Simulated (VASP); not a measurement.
SiAsPb, 6 atoms in the cell. It takes space group P4/nmm (No. 129, tetragonal). The conventional cell has a = 3.608 Å, b = 3.608 Å, c = 10.782 Å, α = 90.00°, β = 90.00°, γ = 90.00°. Si (site symmetry -4m2) has 4 Si at 2.55 Å and 4 Pb at 3.14 Å within 3.4 Å. Within 3.7 Å of As (site symmetry 4mm) lie 8 As at 2.71 to 3.61 Å and 5 Pb at 3.28 to 3.49 Å. Within 4.1 Å of Pb (site symmetry 4mm) lie 4 Si at 3.14 Å and 5 As at 3.28 to 3.49 Å and 4 Pb at 3.61 Å. 

- Program: VASP 6.6.1
- Task: single point
- Functional: PBE
- Potentials or basis: VASP PAW PBE potentials, release 64 (Si, As, Pb_d)
- Cutoff: 520 eV
- k mesh: 5 × 5 × 2
- Occupations: fermi-dirac, width 0.1 eV
- Spin: no spin polarisation
- Dipole correction: no
- Further INCAR settings: ALGO = Normal; EDIFF = 1e-06; NBANDS = 32

Potentials or basis: VASP PAW PBE potentials, release 64 (Si, As, Pb_d).

The run is started by

```bash
$ cat potpaw_PBE.64/Si/POTCAR potpaw_PBE.64/As/POTCAR potpaw_PBE.64/Pb_d/POTCAR > POTCAR
$ mpirun -np 1 vasp_std > vasp.out
```

Hardware: 1 thread of AMD EPYC 9R45 96-Core Processor (Zen 5), on a shared host.

Q: How long does it take, and how much memory?

A: Run time: 30 s on 1 thread of AMD EPYC 9R45 96-Core Processor (Zen 5), on a shared host, peak memory 0.23 GiB. Counts: scf iterations 14, k points 12.
